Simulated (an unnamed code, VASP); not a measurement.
# Hf: VASP beside the unnamed code

The input POSCAR:

```
Hf
1.0
   -1.8558716195      1.8558716195      1.7074018899
    1.8558716195     -1.8558716195      1.7074018899
    1.8558716195      1.8558716195     -1.7074018899
Hf
1
Direct
    0.0000000000      0.0000000000      0.0000000000
```

The input INCAR.step1:

```
SYSTEM = Hf
ALGO = Normal
EDIFF = 1E-4
ENCUT = 520
GGA = PE
ISMEAR = 0
LASPH = .True.
LCHARG = .False.
LREAL = .False.
LWAVE = .True.
NBANDS = 11
NELM = 80
PREC = Accurate
SIGMA = 0.15
```

Contents of INCAR.step2:

```
SYSTEM = Hf
ALGO = Normal
EDIFF = 1E-7
ENCUT = 520
ISIF = 2
ISMEAR = 0
ISTART = 1
LASPH = .True.
LCHARG = .False.
LMIXTAU = .True.
LREAL = .False.
LWAVE = .False.
METAGGA = R2SCAN
NBANDS = 11
NELM = 80
PREC = Accurate
SIGMA = 0.15
```

Contents of KPOINTS:

```
k-points
0
Gamma
  20 20 20
  0 0 0
```

Input for the unnamed code:

```yaml
crystal:
  lattice:
    - [-1.8558716195, 1.8558716195, 1.7074018899]
    - [1.8558716195, -1.8558716195, 1.7074018899]
    - [1.8558716195, 1.8558716195, -1.7074018899]
  atoms:
    - { symbol: Hf, position: [0.0, 0.0, 0.0] }
basis:
  ecutwfc: 500
kpoints:
  mp_grid: { grid: [20, 20, 20] }
hamiltonian:
  xc: r2scan
scf:
  occupations: { method: gaussian, width: 0.15 }
output:
  forces: true
  stress: true
  eigenvalues: true
```

Alike in both runs: task single point; functional r2SCAN; k mesh 20 × 20 × 20; occupations gaussian, width 0.15 eV; no spin polarisation.

|  | VASP | unnamed code |
| --- | --- | --- |
| version | VASP 6.6.1 | unnamed code |
| potentials or method | VASP PAW PBE potentials, release 64 (Hf_pv) | scalar-relativistic, plane waves, PAW |
| plane-wave cutoff (eV) | 520 | 500 |
| valence electrons in the cell | 10 | 26 |

The unnamed code gave:

```
gap on the k mesh at the Fermi level (eV)                     : none
pressure (GPa)                                                : -5.3
traceless stress, the component that is largest in VASP (GPa) : -2.18
```

Task: Estimate VASP's values.

Result: gap on the k mesh at the Fermi level (eV): none; pressure (GPa): -5.8; traceless stress, the component that is largest in VASP (GPa): -2.13.

VASP's potentials were made for PBE, not for r2SCAN. A gap of «none» marks a metal or a gap that the smearing closes. VASP's potentials hold 10 valence electrons a cell and the unnamed code's 26, so a difference there can come from the potentials and not from the codes.

Spin-orbit coupling is off throughout.

Run times:

- unnamed code: 25 s of wall time on 1 thread of an Arm Neoverse V2, started by `dft run input.yaml --threads 1 --pin off --max-ram 2560MiB --backend cpu --events-out ev --progress --plain --runs-dir out`.

Each time is that of a single run on a shared host, so it is rough. A time includes anything else that the run computed. The unnamed code was a development build.
